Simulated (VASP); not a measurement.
# SrWN2 (P6_3/mmc) in VASP: single point with PBE

Aim: the single point of SrWN2 with PBE.

Everything below comes from runs of VASP 6.6.1. Logs are shortened: lines on timing, memory, paths and dates and some standing lists are left out, and cuts for length are marked.

**1. The cell of the first run**

The structure is hexagonal, space group P6_3/mmc (No. 194). The conventional cell has a = 5.231 Å, b = 5.231 Å, c = 6.172 Å, α = 90.00°, β = 90.00°, γ = 120.00°. Within 4.0 Å of Sr (site symmetry -6m2) lie 3 W at 3.02 Å and 2 Sr at 3.09 Å and 12 N at 3.25 to 3.55 Å. W (site symmetry -6m2) has 2 N at 1.88 Å within 2.5 Å. N (site symmetry 3m) has 1 W at 1.88 Å and 1 N at 2.42 Å within 2.5 Å.

**2. Single point, PBE, collinear spin, ferrimagnetic start**

INCAR

```
SYSTEM = SrWN2
PREC = Accurate
ENCUT = 520
EDIFF = 1E-6
ISMEAR = 0
SIGMA = 0.1
LREAL = .FALSE.
LASPH = .TRUE.
NELM = 150
ALGO = Normal
ISIF = 2
LWAVE = .FALSE.
LCHARG = .FALSE.
ISPIN = 2
MAGMOM = 0.16 0.16 1.76 1.76 -0.79 -0.79 -0.79 -0.79
LORBIT = 11
LMAXMIX = 4
GGA = PE
NBANDS = 48
```

KPOINTS

```
regular mesh
0
G
  6 6 2
  0 0 0
```

POSCAR

```
SrWN2
1.0
    5.2306193333      0.0000000000      0.0000000000
   -2.6153096666      4.5298492201      0.0000000000
    0.0000000000      0.0000000000      6.1720289247
Sr W N
2 2 4
Direct
    0.0000000000      0.0000000000      0.2500000000
    0.0000000000      0.0000000000      0.7500000000
    0.3333333333      0.6666666667      0.2500000000
    0.6666666667      0.3333333333      0.7500000000
    0.3333333333      0.6666666667      0.5537943943
    0.6666666667      0.3333333333      0.0537943943
    0.3333333333      0.6666666667      0.9462056057
    0.6666666667      0.3333333333      0.4462056057
```

Potentials or basis: VASP PAW PBE potentials, release 64 (Sr_sv, W_sv, N).

Run with:

```bash
$ cat potpaw_PBE.64/Sr_sv/POTCAR potpaw_PBE.64/W_sv/POTCAR potpaw_PBE.64/N/POTCAR > POTCAR
$ mpirun -np 1 vasp_std > vasp.out
```

OUTCAR:

```text
SYSTEM = SrWN2
   PREC = Accurate
   ENCUT = 520
   EDIFF = 1E-6
   ISMEAR = 0
   LREAL = .FALSE.
   LASPH = .TRUE.
   NELM = 150
   ISIF = 2
   ISPIN = 2
   LORBIT = 11
   GGA = PE

 ion  position               nearest neighbor table
   1  0.000  0.000  0.250-   3 3.02   3 3.02   3 3.02   2 3.09   2 3.09   6 3.25   8 3.25   8 3.25
                             6 3.25   8 3.25   6 3.25
   2  0.000  0.000  0.750-   4 3.02   4 3.02   4 3.02   1 3.09   1 3.09   5 3.25   7 3.25   5 3.25
                             7 3.25   5 3.25   7 3.25
   3  0.333  0.667  0.250-   5 1.88   7 1.88   1 3.02   1 3.02   1 3.02
   4  0.667  0.333  0.750-   6 1.88   8 1.88   2 3.02   2 3.02   2 3.02
   5  0.333  0.667  0.554-   3 1.88   2 3.25   2 3.25   2 3.25
   6  0.667  0.333  0.054-   4 1.88   1 3.25   1 3.25   1 3.25
   7  0.333  0.667  0.946-   3 1.88   2 3.25   2 3.25   2 3.25
   8  0.667  0.333  0.446-   4 1.88   1 3.25   1 3.25   1 3.25

  LATTYP: Found a hexagonal cell.
 ALAT       =     5.2306193333
 C/A-ratio  =     1.1799805207

  Lattice vectors:

 A1 = (   5.2306193333,   0.0000000000,   0.0000000000)
 A2 = (  -2.6153096666,   4.5298492201,   0.0000000000)
 A3 = (   0.0000000000,   0.0000000000,   6.1720289247)

Analysis of symmetry for initial positions (statically):
=====================================================================
 Subroutine PRICEL returns:
 Original cell was already a primitive cell.

 Routine SETGRP: Setting up the symmetry group for a
 hexagonal supercell.

 Subroutine GETGRP returns: Found 24 space group operations
 (whereof 12 operations were pure point group operations)
 out of a pool of 24 trial point group operations.

The static configuration has the point symmetry D_3d.
 The point group associated with its full space group is D_6h.

Analysis of symmetry for dynamics (positions and initial velocities):
=====================================================================
 Subroutine PRICEL returns:
 Original cell was already a primitive cell.

 Routine SETGRP: Setting up the symmetry group for a
 hexagonal supercell.

 Subroutine GETGRP returns: Found 24 space group operations
 (whereof 12 operations were pure point group operations)
 out of a pool of 24 trial point group operations.

The dynamic configuration has the point symmetry D_3d.
 The point group associated with its full space group is D_6h.

Analysis of structural, dynamic, and magnetic symmetry:
=====================================================================
 Subroutine PRICEL returns:
 Original cell was already a primitive cell.

 Routine SETGRP: Setting up the symmetry group for a
 hexagonal supercell.

 Subroutine GETGRP returns: Found 24 space group operations
 (whereof 12 operations were pure point group operations)
 out of a pool of 24 trial point group operations.

The overall configuration has the point symmetry D_3d.
 The point group associated with its full space group is D_6h.

 Subroutine INISYM returns: Found 24 space group operations
 (whereof 12 operations are pure point group operations),
 and found     1 'primitive' translations

----------------------------------------------------------------------------------------

                                     Primitive cell

  volume of cell :     146.2395

  direct lattice vectors                    reciprocal lattice vectors
     5.230619333  0.000000000  0.000000000     0.191181949  0.110378950  0.000000000
    -2.615309667  4.529849220  0.000000000     0.000000000  0.220757900  0.000000000
     0.000000000  0.000000000  6.172028925     0.000000000  0.000000000  0.162021276

  length of vectors
     5.230619333  5.230619333  6.172028925     0.220757900  0.220757900  0.162021276

  position of ions in fractional coordinates (direct lattice)
     0.000000000  0.000000000  0.250000000
     0.000000000  0.000000000  0.750000000
     0.333333333  0.666666667  0.250000000
     0.666666667  0.333333333  0.750000000
     0.333333333  0.666666667  0.553794394
     0.666666667  0.333333333  0.053794394
[... 57 lines left out ...]
   number of dos      NEDOS =    301   number of ions     NIONS =      8
   total plane-waves  NPLWV =  76800
   dimension x,y,z NGX =    40 NGY =   40 NGZ =   48
   dimension x,y,z NGXF=    80 NGYF=   80 NGZF=   96
   ions per type =               2   2   4
   NGX,Y,Z   is equivalent  to a cutoff of  12.71, 12.71, 12.93 a.u.
   NGXF,Y,Z  is equivalent  to a cutoff of  25.43, 25.43, 25.86 a.u.
 SYSTEM =  SrWN2
   PREC   = accura    normal or accurate (medium, high low for compatibility)
   ISTART =      0    job   : 0-new  1-cont  2-samecut
   ICHARG =      2    charge: 1-file 2-atom 10-const
   ISPIN  =      2    spin polarized calculation?
   LNONCOLLINEAR =      F non collinear calculations
   LSORBIT =      F    spin-orbit coupling
   LASPH  =      T    aspherical Exc in radial PAW
   ENCUT  =  520.0 eV  38.22 Ry    6.18 a.u.   9.73  9.73 11.48*2*pi/ulx,y,z
   NELM   =    150;   NELMIN=  2; NELMDL= -5     # of ELM steps
   EDIFF  = 0.1E-05   stopping-criterion for ELM
   LREAL  =      F    real-space projection
   EDIFFG = 0.1E-04   stopping-criterion for IOM
   NSW    =      0    number of steps for IOM
   IBRION =     -1    ionic relax: 0-MD 1-quasi-New 2-CG
   NFREE  =      0    steps in history (QN), initial steepest desc. (CG)
   ISIF   =      2    stress and relaxation
   ISYM   =      2    0-nonsym 1-usesym 2-fastsym
   POTIM  = 0.5000    time-step for ionic-motion
   TEBEG  =    0.0;   TEEND  =   0.0 temperature during run
   PSTRESS=    0.0 pullay stress
   NELECT =      68.0000    total number of electrons
   NUPDOWN=      -1.0000    fix difference up-down
   EMIN   =  10.00;   EMAX   =-10.00  energy-range for DOS
   EFERMI =   0.00;   METHOD = LEGACY
   ISMEAR =     0;   SIGMA  =   0.10  broadening in eV -4-tet -1-fermi 0-gaus
   EFERMI_NEDOS =   21; number of points for ismear=-14 and -15
   IALGO  =     38    algorithm
   IMIX   =      4    mixing-type and parameters
     AMIX     =   0.40;   BMIX     =  1.00
     AMIX_MAG =   1.60;   BMIX_MAG =  1.00
  volume/ion in A,a.u.               =      18.28       123.36
  Fermi-wavevector in a.u.,A,eV,Ry     =   1.268303  2.396744 21.886214  1.608591
  Thomas-Fermi vector in A             =   2.401405
   LORBIT       =     11    0 simple, 1 ext, 2 COOP (PROOUT), +10 PAW based schemes
   GGA     = PE    functional components
   LHFCALC =     F    Hartree Fock is set to
   AEXX    =    0.0000 exact exchange contribution
   IVDW    =     0    specifies the selected vdW correction
   LEPSILON=     F    determine dielectric tensor
   LRPA    =     F    only Hartree local field effects (RPA)
 spin polarized calculation
 Gauss-broadening in eV      SIGMA  =   0.10
  energy-cutoff  :      520.00
  volume of cell :      146.24
 maximum number of plane-waves:      3972
 NGX is ok and might be reduce to    40
   NGX = 19   NGY = 19   NGZ = 23

 number of electron      68.0000007 magnetization       5.1984253

 Free energy of the ion-electron system (eV)
  ---------------------------------------------------
  ext. energy  EPLUGINS =         0.00000000
  ---------------------------------------------------
  free energy    TOTEN  =       -50.15887709 eV

  energy without entropy =      -50.13162685  energy(sigma->0) =      -50.14525197

 E-fermi :   4.2733     XC(G=0): -10.1990

 val. band max:        4.2715244650   @ k =   0.5000   0.0000   0.0000
 cond. band min:       4.2757697204   @ k =   0.1667   0.1667   0.0000
 fundamental gap:      0.0042452553
 Fermi energy:         4.2732825743

 spin component 1

 k-point     1 :       0.0000    0.0000    0.0000
  band No.  band energies     occupation
      1     -70.0538      1.00000
      2     -70.0537      1.00000
      3     -34.5453      1.00000
      4     -34.5453      1.00000
      5     -34.5423      1.00000
      6     -34.5423      1.00000
[... 675 lines left out ...]
     45       7.9192      0.00000
     46       7.9192      0.00000
 Fermi energy:         4.2732825743

 spin component 2

 k-point     1 :       0.0000    0.0000    0.0000
  band No.  band energies     occupation
      1     -69.2955      1.00000
      2     -69.2954      1.00000
      3     -33.8494      1.00000
      4     -33.8391      1.00000
      5     -33.2816      1.00000
      6     -33.2816      1.00000
[... 675 lines left out ...]
     45       8.0375      0.00000
     46       8.0375      0.00000
 [bands above 46 left out]

------------------------ aborting loop because EDIFF is reached ----------------------------------------

  FORCE on cell =-STRESS in cart. coord.  units (eV):
  Direction    XX          YY          ZZ          XY          YZ          ZX
  --------------------------------------------------------------------------------------
  -------------------------------------------------------------------------------------
  Total        1.5074743      1.5074743      1.8788306      0.0000000      0.0000000      0.0000000
  in kB       16.5156504     16.5156504     20.5841713      0.0000000      0.0000000      0.0000000
  external PRESSURE =      17.8718240 kB  Pullay stress =       0.0000000 kB

 VOLUME and BASIS-vectors are now :
 -----------------------------------------------------------------------------
  energy-cutoff  :      520.00
  volume of cell :      146.24
      direct lattice vectors                 reciprocal lattice vectors
     5.230619333  0.000000000  0.000000000     0.191181949  0.110378950  0.000000000
    -2.615309667  4.529849220  0.000000000     0.000000000  0.220757900  0.000000000
     0.000000000  0.000000000  6.172028925     0.000000000  0.000000000  0.162021276

 POSITION                                       TOTAL-FORCE (eV/Angst)
 -----------------------------------------------------------------------------------
      0.00000      0.00000      1.54301         0.000000      0.000000      0.000000
      0.00000      0.00000      4.62902         0.000000      0.000000      0.000000
     -0.00000      3.01990      1.54301        -0.000000      0.000000      0.000000
      2.61531      1.50995      4.62902         0.000000     -0.000000      0.000000
     -0.00000      3.01990      3.41804        -0.000000      0.000000      0.029928
      2.61531      1.50995      0.33202         0.000000     -0.000000      0.029928
     -0.00000      3.01990      5.84001         0.000000      0.000000     -0.029928
      2.61531      1.50995      2.75399         0.000000     -0.000000     -0.029928
 -----------------------------------------------------------------------------------
    total drift:                                0.000000     -0.000000     -0.000000

  FREE ENERGIE OF THE ION-ELECTRON SYSTEM (eV)
  ---------------------------------------------------
  free  energy   TOTEN  =       -50.1588770894 eV

  energy  without entropy=      -50.1316268541  energy(sigma->0) =      -50.14525197

 total charge

# of ion       s       p       d       tot
------------------------------------------
    1        2.033   5.752   0.288   8.073
    2        2.033   5.752   0.288   8.073
    3        2.441   6.235   3.450  12.126
    4        2.441   6.235   3.450  12.126
    5        1.327   2.207   0.000   3.534
    6        1.327   2.207   0.000   3.534
    7        1.327   2.207   0.000   3.534
    8        1.327   2.207   0.000   3.534
--------------------------------------------------
tot         14.257  32.801   7.477  54.535

 magnetization (x)

# of ion       s       p       d       tot
------------------------------------------
    1        0.014   0.036   0.124   0.174
    2        0.014   0.036   0.124   0.174
    3        0.178   0.028   1.562   1.768
    4        0.178   0.028   1.562   1.768
    5        0.005  -0.021   0.000  -0.016
    6        0.005  -0.021   0.000  -0.016
    7        0.005  -0.021   0.000  -0.016
    8        0.005  -0.021   0.000  -0.016
--------------------------------------------------
tot          0.404   0.042   3.371   3.817
```

It took 7.7 min on 1 thread of AMD EPYC 7R13, shared host; peak memory 0.37 GiB.

Results:

| Property | Result |
| --- | --- |
| Free energy | -50.1589 eV |
| Pressure | 1.8 GPa |
| Largest force | 0.030 eV/Å |
| Net moment | 5.20 μB per cell |
| Site moments | Sr +0.17; W +1.77; N -0.02 μB |
| Valence electrons inside the program's atomic spheres | Sr 8.07; W 12.13; N 3.53 |

Forces in eV/Å, atoms in the order of the input:
```
Sr   0.000  0.000  0.000
Sr   0.000  0.000  0.000
W    0.000  0.000  0.000
W    0.000  0.000  0.000
N    0.000  0.000  0.030
N    0.000  0.000  0.030
N    0.000  0.000 -0.030
N    0.000  0.000 -0.030
```

Stress tensor (GPa, compression positive):
```
1.65 0.00 0.00
0.00 1.65 0.00
0.00 0.00 2.06
```

Caveat: the k points lie up to 0.51 Å⁻¹ apart; spin-orbit coupling is left out, which moves the levels of the heavy elements.
